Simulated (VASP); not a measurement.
# CeB (P-1) in VASP: single point with PBE+U

Aim: the single point of CeB with PBE+U.

Everything below comes from runs of VASP 6.6.1. Logs are shortened: lines on timing, memory, paths and dates and some standing lists are left out, and cuts for length are marked.

## (1) The cell of the first run

The typed cell holds 4 atoms: a = 6.527 Å, b = 6.527 Å, c = 6.527 Å, α = 33.56°, β = 33.56°, γ = 33.56°.

## (2) Single point, PBE+U, collinear spin, ferromagnetic start

INCAR reads:

```
  PREC = Accurate
  ENCUT = 520
  EDIFF = 1E-6
  ISMEAR = 1
  SIGMA = 0.1936
  LREAL = F
  LASPH = T
  NELM = 150
  ALGO = Normal
  ISIF = 2
  LWAVE = F
  LCHARG = T
  ISPIN = 2
  MAGMOM = 0 0 1 1
  LORBIT = 11
  LMAXMIX = 6
  LDAU = T
  LDAUTYPE = 1
  LDAUL = -1 3
  LDAUU = 0 4.66
  LDAUJ = 0 0.72
  LDAUPRINT = 1
  GGA = PE
  LELF = T
  LVHAR = T
  ISYM = 0
  NBANDS = 27
```

KPOINTS reads:

```
regular mesh
0
Gamma
  6 6 6
```

POSCAR reads:

```
CeB
1.0
    2.6647992400      2.6647992400      5.3295984800
    5.3295984800      2.6647992400      2.6647992400
    2.6647992400      5.3295984800      2.6647992400
B Ce
2 2
Direct
    0.2388196878      0.2519938748      0.2507000430
    0.7623935533      0.7466709223      0.7506741778
    0.0006178359     -0.0006506784      0.0006639063
    0.5006188256      0.4993441128      0.5006744235
```

Potentials or basis: VASP PAW PBE potentials, release 64 (B, Ce).

Launch:

```sh
$ cat potpaw_PBE.64/B/POTCAR potpaw_PBE.64/Ce/POTCAR > POTCAR
$ mpirun -np 1 vasp_std > vasp.out
```

OUTCAR:

```text
PREC = Accurate
   ENCUT = 520
   EDIFF = 1E-6
   ISMEAR = 1
   LREAL = F
   LASPH = T
   NELM = 150
   ISIF = 2
   ISPIN = 2
   LORBIT = 11
   GGA = PE
   ISYM = 0

 ion  position               nearest neighbor table
   1  0.239  0.252  0.251-   4 2.61   4 2.64   4 2.65
   2  0.762  0.747  0.751-   4 2.61   4 2.64   4 2.65
   3  0.001  0.999  0.001-
   4  0.501  0.499  0.501-   1 2.61   2 2.61   2 2.64   1 2.64   1 2.65   2 2.65

IMPORTANT INFORMATION: All symmetrisations will be switched off!
NOSYMM: (Re-)initialisation of all symmetry stuff for point group C_1.

----------------------------------------------------------------------------------------

                                     Primitive cell

  volume of cell :      75.6926

  direct lattice vectors                    reciprocal lattice vectors
     2.664799240  2.664799240  5.329598480    -0.093815698 -0.093815698  0.281447093
     5.329598480  2.664799240  2.664799240     0.281447093 -0.093815698 -0.093815698
     2.664799240  5.329598480  2.664799240    -0.093815698  0.281447093 -0.093815698

  length of vectors
     6.527398405  6.527398405  6.527398405     0.311151469  0.311151469  0.311151469

  position of ions in fractional coordinates (direct lattice)
     0.238819688  0.251993875  0.250700043
     0.762393553  0.746670922  0.750674178
     0.000617836  0.999349322  0.000663906
     0.500618826  0.499344113  0.500674424

  ion indices of the primitive-cell ions
   primitive index   ion index
                 1           1
                 2           2
                 3           3
                 4           4

----------------------------------------------------------------------------------------

 KPOINTS: regular mesh

Automatic generation of k-mesh.
 Grid dimensions read from file:
 generate k-points for:    6    6    6

 Generating k-lattice:

  Cartesian coordinates                     Fractional coordinates (reciprocal lattice)
    -0.015635950 -0.015635950  0.046907849     0.166666667  0.000000000  0.000000000
     0.046907849 -0.015635950 -0.015635950     0.000000000  0.166666667  0.000000000
    -0.015635950  0.046907849 -0.015635950     0.000000000  0.000000000  0.166666667

  Length of vectors
     0.051858578  0.051858578  0.051858578

  Shift w.r.t. Gamma in fractional coordinates (k-lattice)
     0.000000000  0.000000000  0.000000000

 Subroutine IBZKPT returns following result:
 ===========================================

 Found    112 irreducible k-points:

 Following reciprocal coordinates:
[... 126 lines left out ...]
  o =  0.0690  v = -0.4624 -0.0006 -0.3431  0.5957 -0.3362 -0.0034  0.4478  0.0000  0.0000  0.0000  0.0000  0.0000  0.0000  0.0000      0.0000  0.0000  0.0000  0.0000  0.0000  0.0000  0.0000  0.0000  0.0000  0.0000  0.0000  0.0000  0.0000  0.0000

atom =   4  type =  2  l = 3

 onsite density matrix

spin component  1

  0.0496  0.0000  0.0203 -0.0015  0.0010 -0.0012 -0.0015
  0.0000  0.0214  0.0004 -0.0002  0.0003 -0.0000 -0.0001
  0.0203  0.0004  0.0424 -0.0014  0.0002 -0.0004 -0.0008
 -0.0015 -0.0002 -0.0014  0.0666 -0.0013  0.0003  0.0016
  0.0010  0.0003  0.0002 -0.0013  0.0425  0.0005 -0.0200
 -0.0012 -0.0000 -0.0004  0.0003  0.0005  0.0236 -0.0012
 -0.0015 -0.0001 -0.0008  0.0016 -0.0200 -0.0012  0.0500

spin component  2

  0.0484 -0.0000  0.0194 -0.0010  0.0008 -0.0011 -0.0011
 -0.0000  0.0214  0.0003 -0.0001  0.0003 -0.0000  0.0000
  0.0194  0.0003  0.0415 -0.0009  0.0000 -0.0004 -0.0006
 -0.0010 -0.0001 -0.0009  0.0644 -0.0008  0.0002  0.0011
  0.0008  0.0003  0.0000 -0.0008  0.0416  0.0004 -0.0191
 -0.0011 -0.0000 -0.0004  0.0002  0.0004  0.0235 -0.0011
 -0.0011  0.0000 -0.0006  0.0011 -0.0191 -0.0011  0.0488

 occupancies and eigenvectors

  o =  0.0214  v =  0.0401  0.9961 -0.0563  0.0028 -0.0428  0.0223 -0.0265  0.0000  0.0000  0.0000  0.0000  0.0000  0.0000  0.0000      0.0000  0.0000  0.0000  0.0000  0.0000  0.0000  0.0000  0.0000  0.0000  0.0000  0.0000  0.0000  0.0000  0.0000
  o =  0.0214  v =  0.0000  0.0000  0.0000  0.0000  0.0000  0.0000  0.0000  0.0448  0.9955 -0.0589  0.0014 -0.0446  0.0241 -0.0304      0.0000  0.0000  0.0000  0.0000  0.0000  0.0000  0.0000  0.0000  0.0000  0.0000  0.0000  0.0000  0.0000  0.0000
  o =  0.0233  v =  0.0000  0.0000  0.0000  0.0000  0.0000  0.0000  0.0000  0.1454 -0.0304 -0.1312 -0.0063  0.0879  0.9697  0.1124      0.0000  0.0000  0.0000  0.0000  0.0000  0.0000  0.0000  0.0000  0.0000  0.0000  0.0000  0.0000  0.0000  0.0000
  o =  0.0234  v =  0.1453 -0.0283 -0.1287 -0.0066  0.0836  0.9706  0.1111  0.0000  0.0000  0.0000  0.0000  0.0000  0.0000  0.0000      0.0000  0.0000  0.0000  0.0000  0.0000  0.0000  0.0000  0.0000  0.0000  0.0000  0.0000  0.0000  0.0000  0.0000
  o =  0.0253  v =  0.0000  0.0000  0.0000  0.0000  0.0000  0.0000  0.0000  0.5757 -0.0857 -0.6961 -0.0004 -0.3139 -0.1258 -0.2496      0.0000  0.0000  0.0000  0.0000  0.0000  0.0000  0.0000  0.0000  0.0000  0.0000  0.0000  0.0000  0.0000  0.0000
  o =  0.0254  v = -0.5877  0.0785  0.7107  0.0022  0.2778  0.1355  0.2188  0.0000  0.0000  0.0000  0.0000  0.0000  0.0000  0.0000      0.0000  0.0000  0.0000  0.0000  0.0000  0.0000  0.0000  0.0000  0.0000  0.0000  0.0000  0.0000  0.0000  0.0000
  o =  0.0259  v =  0.0000  0.0000  0.0000  0.0000  0.0000  0.0000  0.0000 -0.2419 -0.0258  0.2868  0.0011 -0.6965  0.2042 -0.5760      0.0000  0.0000  0.0000  0.0000  0.0000  0.0000  0.0000  0.0000  0.0000  0.0000  0.0000  0.0000  0.0000  0.0000
  o =  0.0260  v =  0.2128  0.0279 -0.2500 -0.0002  0.7121 -0.1929  0.5891  0.0000  0.0000  0.0000  0.0000  0.0000  0.0000  0.0000      0.0000  0.0000  0.0000  0.0000  0.0000  0.0000  0.0000  0.0000  0.0000  0.0000  0.0000  0.0000  0.0000  0.0000
  o =  0.0631  v =  0.0000  0.0000  0.0000  0.0000  0.0000  0.0000  0.0000  0.3583  0.0016  0.2927  0.8246  0.2061  0.0018 -0.2518      0.0000  0.0000  0.0000  0.0000  0.0000  0.0000  0.0000  0.0000  0.0000  0.0000  0.0000  0.0000  0.0000  0.0000
  o =  0.0633  v =  0.0000  0.0000  0.0000  0.0000  0.0000  0.0000  0.0000  0.5022  0.0001  0.4341 -0.0792 -0.4777 -0.0397  0.5686      0.0000  0.0000  0.0000  0.0000  0.0000  0.0000  0.0000  0.0000  0.0000  0.0000  0.0000  0.0000  0.0000  0.0000
  o =  0.0645  v =  0.3599  0.0021  0.2914  0.8017  0.2384  0.0033 -0.2932  0.0000  0.0000  0.0000  0.0000  0.0000  0.0000  0.0000      0.0000  0.0000  0.0000  0.0000  0.0000  0.0000  0.0000  0.0000  0.0000  0.0000  0.0000  0.0000  0.0000  0.0000
  o =  0.0648  v =  0.5110  0.0001  0.4427 -0.0440 -0.4732 -0.0416  0.5616  0.0000  0.0000  0.0000  0.0000  0.0000  0.0000  0.0000      0.0000  0.0000  0.0000  0.0000  0.0000  0.0000  0.0000  0.0000  0.0000  0.0000  0.0000  0.0000  0.0000  0.0000
  o =  0.0673  v =  0.0000  0.0000  0.0000  0.0000  0.0000  0.0000  0.0000 -0.4542 -0.0051 -0.3720  0.5600 -0.3687  0.0021  0.4536      0.0000  0.0000  0.0000  0.0000  0.0000  0.0000  0.0000  0.0000  0.0000  0.0000  0.0000  0.0000  0.0000  0.0000
  o =  0.0706  v = -0.4427 -0.0081 -0.3632  0.5960 -0.3552  0.0025  0.4366  0.0000  0.0000  0.0000  0.0000  0.0000  0.0000  0.0000      0.0000  0.0000  0.0000  0.0000  0.0000  0.0000  0.0000  0.0000  0.0000  0.0000  0.0000  0.0000  0.0000  0.0000

 number of electron      30.0000001 magnetization       0.0283171

 Free energy of the ion-electron system (eV)
  ---------------------------------------------------
  ext. energy  EPLUGINS =         0.00000000
  ---------------------------------------------------
  free energy    TOTEN  =       -21.07979688 eV

  energy without entropy =      -21.08747341  energy(sigma->0) =      -21.08235572

 E-fermi :   6.6718     XC(G=0): -10.9388

 val. band max:        6.6641428351   @ k =   0.0000  -0.1667   0.1667
 cond. band min:       6.6738885293   @ k =   0.0000   0.1667   0.0000
 fundamental gap:      0.0097456942
 Fermi energy:         6.6717532874

 spin component 1

 k-point     1 :       0.0000    0.0000    0.0000
  band No.  band energies     occupation
      1     -28.1078      1.00000
      2     -27.8812      1.00000
      3     -11.2657      1.00000
      4     -10.2195      1.00000
      5     -10.2160      1.00000
      6     -10.0576      1.00000
[... 1433 lines left out ...]
     26       7.7181     -0.00000
     27       7.7548     -0.00000

 [... further k-points ...]

------------------------ aborting loop because EDIFF is reached ----------------------------------------

  FORCE on cell =-STRESS in cart. coord.  units (eV):
  Direction    XX          YY          ZZ          XY          YZ          ZX
  --------------------------------------------------------------------------------------
  -------------------------------------------------------------------------------------
  Total        0.5819779      0.5909282      0.6458321     -0.0695972     -0.0433842     -0.0422007
  in kB       12.3186631     12.5081133     13.6702586     -1.4731565     -0.9183077     -0.8932576
  external PRESSURE =      12.8323450 kB  Pullay stress =       0.0000000 kB

 VOLUME and BASIS-vectors are now :
 -----------------------------------------------------------------------------
  energy-cutoff  :      520.00
  volume of cell :       75.69
      direct lattice vectors                 reciprocal lattice vectors
     2.664799240  2.664799240  5.329598480    -0.093815698 -0.093815698  0.281447093
     5.329598480  2.664799240  2.664799240     0.281447093 -0.093815698 -0.093815698
     2.664799240  5.329598480  2.664799240    -0.093815698  0.281447093 -0.093815698

 POSITION                                       TOTAL-FORCE (eV/Angst)
 -----------------------------------------------------------------------------------
      2.64750      2.64405      2.61239         0.142314      0.161043      0.245883
      8.01148      8.02215      8.05338        -0.142214     -0.161053     -0.245760
      5.32955      2.66825      2.66813        -0.000108      0.000033     -0.000033
      5.32955      5.33309      5.33295         0.000008     -0.000024     -0.000091
 -----------------------------------------------------------------------------------
    total drift:                               -0.000022     -0.000033     -0.000016

  FREE ENERGIE OF THE ION-ELECTRON SYSTEM (eV)
  ---------------------------------------------------
  free  energy   TOTEN  =       -21.0797968795 eV

  energy  without entropy=      -21.0874734077  energy(sigma->0) =      -21.08235572

 total charge

# of ion       s       p       d       f       tot
--------------------------------------------------
    1        0.783   0.918   0.000   0.000   1.702
    2        0.783   0.918   0.000   0.000   1.702
    3        2.038   5.700   1.216   0.597   9.550
    4        2.040   5.695   1.294   0.582   9.611
--------------------------------------------------
tot          5.645  13.232   2.510   1.178  22.564

 magnetization (x)

# of ion       s       p       d       f       tot
--------------------------------------------------
    1        0.000   0.002   0.000   0.000   0.002
    2        0.000   0.002   0.000   0.000   0.002
    3        0.000   0.000   0.001   0.006   0.008
    4       -0.000   0.000   0.000   0.006   0.006
--------------------------------------------------
tot          0.000   0.004   0.001   0.012   0.018
```

Run time: 35 min. Hardware: 1 thread of Intel Xeon Platinum 8488C (Sapphire Rapids), shared host; peak memory 0.7 GiB.

What came out:

| Property | Result |
| --- | --- |
| Free energy | -21.0798 eV |
| Pressure | 1.3 GPa |
| Largest force | 0.327 eV/Å |
| Band gap on the k mesh | zero (filled and empty bands overlap) |
| Net moment | 0.03 μB per cell |
| Valence electrons inside the program's atomic spheres | B 1.70; Ce 9.55, 9.61 |

Forces on the atoms (eV/Å):
```
B    0.142  0.161  0.246
B   -0.142 -0.161 -0.246
Ce   0.000  0.000  0.000
Ce   0.000  0.000  0.000
```

Stress tensor (GPa, compression positive):
```
 1.23 -0.15 -0.09
-0.15  1.25 -0.09
-0.09 -0.09  1.37
```

Eigenvalues of the final occupation matrices:
| site | spin | trace | eigenvalues |
| --- | --- | --- | --- |
| site 3 f | 1 | 0.30 | 0.02 0.02 0.03 0.03 0.07 0.07 0.07 |
| site 3 f | 2 | 0.30 | 0.02 0.02 0.03 0.03 0.06 0.06 0.07 |
| site 4 f | 1 | 0.30 | 0.02 0.02 0.03 0.03 0.06 0.06 0.07 |
| site 4 f | 2 | 0.29 | 0.02 0.02 0.03 0.03 0.06 0.06 0.07 |

Caveat: the magnetic or orbital state may not be the lowest; the moments typed at the start vanished in this run; spin-orbit coupling is left out, which moves the levels of the heavy elements.
